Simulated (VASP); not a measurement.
# BaTiO3 (Amm2) in VASP: a series of runs

BaTiO3 is run at these levels: PBEsol; tasks: single point.

All numbers are computed with VASP 6.6.1; they aren't measurements. Logs are shortened: lines on timing, memory, paths and dates and some standing lists are left out, and cuts for length are marked.

### 1 The cell of the first run

The structure is orthorhombic, space group Amm2 (No. 38). Conventional cell: a = 4.025 Å, b = 5.731 Å, c = 5.578 Å, α = 90.00°, β = 90.00°, γ = 90.00°. Within 3.6 Å of Ba (site symmetry mm2) lie 12 O at 2.72 to 2.87 Å and 8 Ti at 3.38 to 3.50 Å. Ti (site symmetry mm2) has 6 O at 1.92 to 2.08 Å within 2.5 Å. O (site symmetry mm2) has 2 Ti at 2.02 Å and 4 Ba at 2.72 to 2.87 Å and 8 O at 2.83 to 2.85 Å within 2.9 Å. Within 2.5 Å of O (site symmetry m) lie 2 Ti at 1.92 to 2.08 Å.

### 2 Single point, PBEsol

File INCAR:

```
SYSTEM = BaTiO3
PREC = Accurate
ENCUT = 1340
EDIFF = 1E-6
ISMEAR = 0
SIGMA = 0.02
LREAL = .False.
LASPH = .True.
NELM = 120
ALGO = Normal
ISIF = 2
LWAVE = .False.
LCHARG = .False.
GGA = PS
NBANDS = 28
GGA_COMPAT = .False.
```

File KPOINTS:

```
regular mesh
0
Gamma
  6 6 6
  0 0 0
```

File POSCAR:

```
BaTiO3
1.0
    4.0253550000      0.0000000000      0.0000000000
    0.0000000000      2.8652690000      2.7890893050
    0.0000000000     -2.8652690000      2.7890893050
Ba Ti O
1 1 3
Direct
    0.0000000000      0.0000000000      0.0000000000
    0.5000000000      0.5124000000      0.5124000000
    0.0000000000      0.4874000000      0.4874000000
    0.5000000000      0.5052400000      0.9918400000
    0.5000000000      0.9918400000      0.5052400000
```

Potentials or basis: VASP PAW PBE potentials, release 64 (Ba_sv, Ti_sv, O_h).

Run with:

```
$ cat potpaw_PBE.64/Ba_sv/POTCAR potpaw_PBE.64/Ti_sv/POTCAR potpaw_PBE.64/O_h/POTCAR > POTCAR
$ mpirun -np 1 vasp_std > vasp.out
```

OUTCAR:

```text
SYSTEM = BaTiO3
   PREC = Accurate
   ENCUT = 1340
   EDIFF = 1E-6
   ISMEAR = 0
   LREAL = .False.
   LASPH = .True.
   NELM = 120
   ISIF = 2
   GGA = PS

 ion  position               nearest neighbor table
   1  0.000  0.000  0.000-   3 2.72   4 2.82   5 2.82   4 2.82   5 2.82   4 2.85   5 2.85   5 2.85
                             4 2.85   3 2.86   3 2.87   3 2.87   2 3.38   2 3.38   2 3.50   2 3.50
   2  0.500  0.512  0.512-   4 1.92   5 1.92   3 2.02   3 2.02   5 2.08   4 2.08   1 3.38   1 3.38
                             1 3.50   1 3.50   1 3.50   1 3.50   1 3.50   1 3.50
   3  0.000  0.487  0.487-   2 2.02   2 2.02   1 2.72   1 2.86   1 2.87   1 2.87
   4  0.500  0.505  0.992-   2 1.92   2 2.08   1 2.82   1 2.82   1 2.85   1 2.85
   5  0.500  0.992  0.505-   2 1.92   2 2.08   1 2.82   1 2.82   1 2.85   1 2.85

  LATTYP: Found a base centered orthorhombic cell.
 ALAT       =     5.5781786100
 B/A-ratio  =     1.0273134657
 C/A-ratio  =     0.7216253335

  Lattice vectors:

 A1 = (   0.0000000000,   2.8652690000,   2.7890893050)
 A2 = (   0.0000000000,  -2.8652690000,   2.7890893050)
 A3 = (   4.0253550000,   0.0000000000,   0.0000000000)

Analysis of symmetry for initial positions (statically):
=====================================================================
 Subroutine PRICEL returns:
 Original cell was already a primitive cell.

 Routine SETGRP: Setting up the symmetry group for a
 base centered orthorhombic supercell.

 Subroutine GETGRP returns: Found  4 space group operations
 (whereof  4 operations were pure point group operations)
 out of a pool of  8 trial point group operations.

The static configuration has the point symmetry C_2v.

Analysis of symmetry for dynamics (positions and initial velocities):
=====================================================================
 Subroutine PRICEL returns:
 Original cell was already a primitive cell.

 Routine SETGRP: Setting up the symmetry group for a
 base centered orthorhombic supercell.

 Subroutine GETGRP returns: Found  4 space group operations
 (whereof  4 operations were pure point group operations)
 out of a pool of  8 trial point group operations.

The dynamic configuration has the point symmetry C_2v.

 Subroutine INISYM returns: Found  4 space group operations
 (whereof  4 operations are pure point group operations),
 and found     1 'primitive' translations

----------------------------------------------------------------------------------------

                                     Primitive cell

  volume of cell :      64.3372

  direct lattice vectors                    reciprocal lattice vectors
     4.025355000  0.000000000  0.000000000     0.248425294  0.000000000  0.000000000
     0.000000000  2.865269000  2.789089305     0.000000000  0.174503685  0.179269986
     0.000000000 -2.865269000  2.789089305     0.000000000 -0.174503685  0.179269986

  length of vectors
     4.025355000  3.998597953  3.998597953     0.248425294  0.250178464  0.250178464

  position of ions in fractional coordinates (direct lattice)
     0.000000000  0.000000000  0.000000000
     0.500000000  0.512400000  0.512400000
     0.000000000  0.487400000  0.487400000
     0.500000000  0.505240000  0.991840000
     0.500000000  0.991840000  0.505240000

  ion indices of the primitive-cell ions
   primitive index   ion index
                 1           1
                 2           2
                 3           3
                 4           4
                 5           5

----------------------------------------------------------------------------------------

 KPOINTS: regular mesh

Automatic generation of k-mesh.
 Grid dimensions read from file:
 generate k-points for:    6    6    6

 Generating k-lattice:

  Cartesian coordinates                     Fractional coordinates (reciprocal lattice)
     0.041404216  0.000000000  0.000000000     0.166666667  0.000000000  0.000000000
     0.000000000  0.029083948  0.029878331     0.000000000  0.166666667  0.000000000
     0.000000000 -0.029083948  0.029878331     0.000000000  0.000000000  0.166666667

  Length of vectors
     0.041404216  0.041696411  0.041696411

  Shift w.r.t. Gamma in fractional coordinates (k-lattice)
     0.000000000  0.000000000  0.000000000

 Subroutine IBZKPT returns following result:
 ===========================================

 Found     52 irreducible k-points:

 Following reciprocal coordinates:
            Coordinates               Weight
  0.000000  0.000000  0.000000      1.000000
  0.166667  0.000000  0.000000      2.000000
  0.333333  0.000000  0.000000      2.000000
  0.500000  0.000000  0.000000      1.000000
  0.000000  0.166667  0.000000      4.000000
  0.166667  0.166667  0.000000      8.000000
[... 16 lines left out ...]
  0.333333  0.333333  0.166667      8.000000
  0.500000  0.333333  0.166667      4.000000
 [... further k-points ...]
   k-points           NKPTS =     52   k-points in BZ     NKDIM =     52   number of bands    NBANDS=     28
   number of dos      NEDOS =    301   number of ions     NIONS =      5
   total plane-waves  NPLWV = 110592
   dimension x,y,z NGX =    48 NGY =   48 NGZ =   48
   dimension x,y,z NGXF=    96 NGYF=   96 NGZF=   96
   ions per type =               1   1   3
   NGX,Y,Z   is equivalent  to a cutoff of  19.82, 19.96, 19.96 a.u.
   NGXF,Y,Z  is equivalent  to a cutoff of  39.65, 39.91, 39.91 a.u.
 SYSTEM =  BaTiO3
   PREC   = accura    normal or accurate (medium, high low for compatibility)
   ISTART =      0    job   : 0-new  1-cont  2-samecut
   ICHARG =      2    charge: 1-file 2-atom 10-const
   ISPIN  =      1    spin polarized calculation?
   LNONCOLLINEAR =      F non collinear calculations
   LSORBIT =      F    spin-orbit coupling
   LASPH  =      T    aspherical Exc in radial PAW
   ENCUT  = 1340.0 eV  98.49 Ry    9.92 a.u.  12.01 11.93 11.93*2*pi/ulx,y,z
   NELM   =    120;   NELMIN=  2; NELMDL= -5     # of ELM steps
   EDIFF  = 0.1E-05   stopping-criterion for ELM
   LREAL  =      F    real-space projection
   EDIFFG = 0.1E-04   stopping-criterion for IOM
   NSW    =      0    number of steps for IOM
   IBRION =     -1    ionic relax: 0-MD 1-quasi-New 2-CG
   NFREE  =      0    steps in history (QN), initial steepest desc. (CG)
   ISIF   =      2    stress and relaxation
   ISYM   =      2    0-nonsym 1-usesym 2-fastsym
   POTIM  = 0.5000    time-step for ionic-motion
   TEBEG  =    0.0;   TEEND  =   0.0 temperature during run
   PSTRESS=    0.0 pullay stress
   NELECT =      40.0000    total number of electrons
   NUPDOWN=      -1.0000    fix difference up-down
   EMIN   =  10.00;   EMAX   =-10.00  energy-range for DOS
   EFERMI =   0.00;   METHOD = LEGACY
   ISMEAR =     0;   SIGMA  =   0.02  broadening in eV -4-tet -1-fermi 0-gaus
   EFERMI_NEDOS =   21; number of points for ismear=-14 and -15
   IALGO  =     38    algorithm
   IMIX   =      4    mixing-type and parameters
     AMIX     =   0.40;   BMIX     =  1.00
     AMIX_MAG =   1.60;   BMIX_MAG =  1.00
  volume/ion in A,a.u.               =      12.87        86.83
  Fermi-wavevector in a.u.,A,eV,Ry     =   1.397250  2.640420 26.562762  1.952308
  Thomas-Fermi vector in A             =   2.520525
   LORBIT       =      0    0 simple, 1 ext, 2 COOP (PROOUT), +10 PAW based schemes
   GGA     = PS    functional components
   LHFCALC =     F    Hartree Fock is set to
   AEXX    =    0.0000 exact exchange contribution
   IVDW    =     0    specifies the selected vdW correction
   LEPSILON=     F    determine dielectric tensor
   LRPA    =     F    only Hartree local field effects (RPA)
 non-spin polarized calculation
 Gauss-broadening in eV      SIGMA  =   0.02
  energy-cutoff  :     1340.00
  volume of cell :       64.34
 maximum number of plane-waves:      7202
   NGX = 25   NGY = 23   NGZ = 23

 number of electron      39.9999999 magnetization

 Free energy of the ion-electron system (eV)
  ---------------------------------------------------
  ext. energy  EPLUGINS =         0.00000000
  ---------------------------------------------------
  free energy    TOTEN  =       -41.97749972 eV

  energy without entropy =      -41.97749972  energy(sigma->0) =      -41.97749972

 E-fermi :   4.2980     XC(G=0): -11.4990

 val. band max:        4.0287401037   @ k =   0.5000   0.5000   0.5000
 cond. band min:       5.8673282371   @ k =   0.0000   0.0000   0.0000
 fundamental gap:      1.8385881334
 Fermi energy:         4.2979519845

 k-point     1 :       0.0000    0.0000    0.0000
  band No.  band energies     occupation
      1     -52.2846      2.00000
      2     -28.6363      2.00000
      3     -28.6144      2.00000
      4     -28.6036      2.00000
      5     -20.7526      2.00000
      6     -12.7883      2.00000
[... 20 lines left out ...]
     27       8.9637      0.00000
     28      11.1406      0.00000

 k-point     2 :       0.1667    0.0000    0.0000
  band No.  band energies     occupation
      1     -52.2844      2.00000
      2     -28.6358      2.00000
      3     -28.6160      2.00000
      4     -28.6140      2.00000
      5     -20.7239      2.00000
      6     -12.8267      2.00000
[... 20 lines left out ...]
     27       9.4848      0.00000
     28      11.7849      0.00000

 k-point     3 :       0.3333    0.0000    0.0000
  band No.  band energies     occupation
      1     -52.2839      2.00000
      2     -28.6408      2.00000
      3     -28.6347      2.00000
      4     -28.6130      2.00000
      5     -20.6653      2.00000
      6     -12.9659      2.00000
[... 20 lines left out ...]
     27      10.6964      0.00000
     28      12.3030      0.00000

 k-point     4 :       0.5000    0.0000    0.0000
  band No.  band energies     occupation
      1     -52.2837      2.00000
      2     -28.6530      2.00000
      3     -28.6343      2.00000
      4     -28.6126      2.00000
      5     -20.6353      2.00000
      6     -13.0516      2.00000
[... 578 lines left out ...]
     27      11.4407      0.00000
     28      12.3729      0.00000

 k-point    23 :       0.3333    0.3333    0.1667
  band No.  band energies     occupation
      1     -52.2829      2.00000
      2     -28.6669      2.00000
      3     -28.6376      2.00000
      4     -28.6322      2.00000
      5     -20.5782      2.00000
      6     -12.5523      2.00000
[... 20 lines left out ...]
     27      12.1397      0.00000
     28      12.2438      0.00000

 k-point    24 :       0.5000    0.3333    0.1667
  band No.  band energies     occupation
      1     -52.2827      2.00000
      2     -28.6661      2.00000
      3     -28.6495      2.00000
      4     -28.6318      2.00000
      5     -20.5579      2.00000
      6     -12.4916      2.00000
[... 20 lines left out ...]
     27      12.0604      0.00000
     28      12.5536      0.00000

 [... further k-points ...]

------------------------ aborting loop because EDIFF is reached ----------------------------------------

  FORCE on cell =-STRESS in cart. coord.  units (eV):
  Direction    XX          YY          ZZ          XY          YZ          ZX
  --------------------------------------------------------------------------------------
  -------------------------------------------------------------------------------------
  Total       -1.5717117     -1.8522548      0.8062413      0.0000000      0.0000000      0.0000000
  in kB      -39.1400579    -46.1263733     20.0776842      0.0000000      0.0000000      0.0000000
  external PRESSURE =     -21.7295823 kB  Pullay stress =       0.0000000 kB

 VOLUME and BASIS-vectors are now :
 -----------------------------------------------------------------------------
  energy-cutoff  :     1340.00
  volume of cell :       64.34
      direct lattice vectors                 reciprocal lattice vectors
     4.025355000  0.000000000  0.000000000     0.248425294  0.000000000  0.000000000
     0.000000000  2.865269000  2.789089305     0.000000000  0.174503685  0.179269986
     0.000000000 -2.865269000  2.789089305     0.000000000 -0.174503685  0.179269986

 POSITION                                       TOTAL-FORCE (eV/Angst)
 -----------------------------------------------------------------------------------
      0.00000      0.00000      0.00000         0.000000     -0.000000      0.121751
      2.01268      0.00000      2.85826         0.000000     -0.000000      0.108314
      0.00000      0.00000      2.71880         0.000000     -0.000000      0.269370
      2.01268     -1.39424      4.17549         0.000000      0.015810     -0.249717
      2.01268      1.39424      4.17549         0.000000     -0.015810     -0.249717
 -----------------------------------------------------------------------------------
    total drift:                                0.000000      0.000000     -0.000106

  FREE ENERGIE OF THE ION-ELECTRON SYSTEM (eV)
  ---------------------------------------------------
  free  energy   TOTEN  =       -41.9774997212 eV

  energy  without entropy=      -41.9774997212  energy(sigma->0) =      -41.97749972
```

It took 2.4 min on 1 thread of Intel Xeon 6975P-C (Granite Rapids), shared host; peak memory 0.59 GiB.

Results:

| Item | Value |
| --- | --- |
| Free energy | -41.9775 eV |
| Pressure | -2.2 GPa |
| Largest force | 0.269 eV/Å |
| Band gap on the k mesh | 1.84 eV (least direct gap 2.01 eV) |

Forces in eV/Å, atoms in the order of the input:
```
Ba   0.000  0.000  0.122
Ti   0.000  0.000  0.108
O    0.000  0.000  0.269
O    0.000  0.016 -0.250
O    0.000 -0.016 -0.250
```

Stress tensor (GPa, compression positive):
```
-3.91  0.00  0.00
 0.00 -4.61  0.00
 0.00  0.00  2.01
```

Caveat: the stress differs along the axes, from -5 to 2 GPa; the PAW data sets were made with another functional, which shifts forces and pressure a little; spin-orbit coupling is left out, which moves the levels of the heavy elements.

### 3 Single point, PBEsol

File INCAR:

```
SYSTEM = BaTiO3
PREC     = Accurate       ! precision mode
ENCUT    = 1340           ! plane-wave cutoff, eV
EDIFF    = 1E-6           ! SCF threshold, eV
ISMEAR   = 0              ! smearing method
SIGMA    = 0.02           ! smearing width, eV
LREAL    = .FALSE.        ! projectors in reciprocal space
LASPH    = .TRUE.         ! aspherical terms in the spheres
NELM     = 120            ! most SCF steps
ALGO     = Normal         ! electronic algorithm
ISIF     = 2              ! what is computed and relaxed
LWAVE    = .FALSE.        ! write WAVECAR
LCHARG   = .FALSE.        ! write CHGCAR
GGA      = PS             ! functional
NBANDS   = 28             ! bands
GGA_COMPAT= .FALSE.
```

File KPOINTS:

```
regular mesh
0
G
  6 6 6
  0 0 0
```

POSCAR, as its differences from that of step 2:

```diff
@@ -2,5 +2,5 @@
 1.0
-    4.0253550000      0.0000000000      0.0000000000
-    0.0000000000      2.8652690000      2.7890893050
-    0.0000000000     -2.8652690000      2.7890893050
+    4.0054275000      0.0000000000      0.0000000000
+    0.0000000000      2.8510845000      2.8169104725
+    0.0000000000     -2.8510845000      2.8169104725
 Ba Ti O
```

Potentials or basis: VASP PAW PBE potentials, release 64 (Ba_sv, Ti_sv, O_h).

Run with:

```
$ cat potpaw_PBE.64/Ba_sv/POTCAR potpaw_PBE.64/Ti_sv/POTCAR potpaw_PBE.64/O_h/POTCAR > POTCAR
$ mpirun -np 1 vasp_std > vasp.out
```

It took 6.2 min on 1 thread of Intel Xeon Platinum 8375C at 2.90GHz (Ice Lake), shared host; peak memory 0.58 GiB.

The run converged. Its results:

| Quantity | Value |
| --- | --- |
| Free energy | -41.9957 eV |
| Pressure | -2.3 GPa |
| Largest force | 0.267 eV/Å |
| Band gap on the k mesh | 1.82 eV (least direct gap 2.04 eV) |

Forces on the atoms (eV/Å):
```
Ba   0.000  0.000  0.138
Ti   0.000  0.000  0.152
O    0.000  0.000  0.244
O    0.000  0.015 -0.267
O    0.000 -0.015 -0.267
```

Stress tensor (GPa, compression positive):
```
-3.10  0.00  0.00
 0.00 -3.38  0.00
 0.00  0.00 -0.41
```

Levels at points of the mesh, in eV from the valence-band top:
```csv
k point,band 17,band 18,band 19,band 20,band 21,band 22,band 23,band 24
"(0.00, 0.00, 0.00)",-1.13,-0.37,-0.25,-0.21,1.82,1.88,1.99,4.06
"(0.50, 0.00, 0.00)",-1.83,-1.69,-0.85,-0.77,2.02,3.45,3.56,4.05
"(0.00, 0.50, 0.00)",-1.90,-1.74,-0.83,-0.76,2.06,3.55,3.57,4.06
"(0.50, 0.50, 0.00)",-1.74,-0.93,-0.91,-0.10,3.52,3.57,3.93,4.80
"(0.00, 0.50, 0.50)",-1.69,-0.87,-0.86,-0.13,3.57,3.59,3.97,4.85
"(0.50, 0.50, 0.50)",-2.36,-0.04,-0.03,0.00,4.14,4.22,4.23,6.45
```

Caveat: the PAW data sets were made with another functional, which shifts forces and pressure a little; spin-orbit coupling is left out, which moves the levels of the heavy elements.
